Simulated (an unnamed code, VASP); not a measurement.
# Ca2I in VASP and in the unnamed code

```xyz
6
Lattice="0.0000 5.0328 5.0328 5.0328 0.0000 5.0328 5.0328 5.0328 0.0000" Properties=species:S:1:pos:R:3 pbc="T T T"
Ca    1.2582    1.2582    1.2582
Ca    1.2582    3.7746    3.7746
Ca    3.7746    3.7746    1.2582
Ca    3.7746    1.2582    3.7746
I     5.0328    5.0328    5.0328
I     7.5492    7.5492    7.5492
```

Alike in both runs: functional PBE; k mesh 8 × 8 × 8; occupations gaussian, width 0.1 eV; no spin polarisation.

The unnamed code relaxed the structure, and its values are those at the end. VASP's run is a single point on that final structure, the one shown.

|  | VASP | unnamed code |
| --- | --- | --- |
| version | VASP 6.6.1 | unnamed code |
| potentials or method | VASP PAW PBE potentials, release 64 (Ca_sv, I) | scalar-relativistic, plane waves, PAW |
| plane-wave cutoff (eV) | 520 | 420 |
| valence electrons in the cell | 54 | 74 |

|  | VASP | unnamed code | unnamed code less VASP |
| --- | --- | --- | --- |
| gap on the k mesh at the Fermi level (eV) | none | none | - |
| pressure (GPa) | 0.0 | 0.0 | -0.01 |

A gap of «none» marks a metal or a gap that the smearing closes. VASP's potentials hold 54 valence electrons a cell and the unnamed code's 74, so a difference there can come from the potentials and not from the codes.

Neither program's run includes spin-orbit coupling.

Cost of the runs:

- unnamed code: 92 s of wall time on 1 thread of an Intel Xeon Platinum 8259CL (Skylake/Cascade Lake), started by `dft run input.yaml --threads 1 --pin off --max-ram 2560MiB --backend cpu --events-out ev --progress --plain --runs-dir out`.

Each run was timed once on a host shared with other jobs, which can slow it. The unnamed code's time covers its whole relaxation, of 4 steps. The unnamed code was a development build.
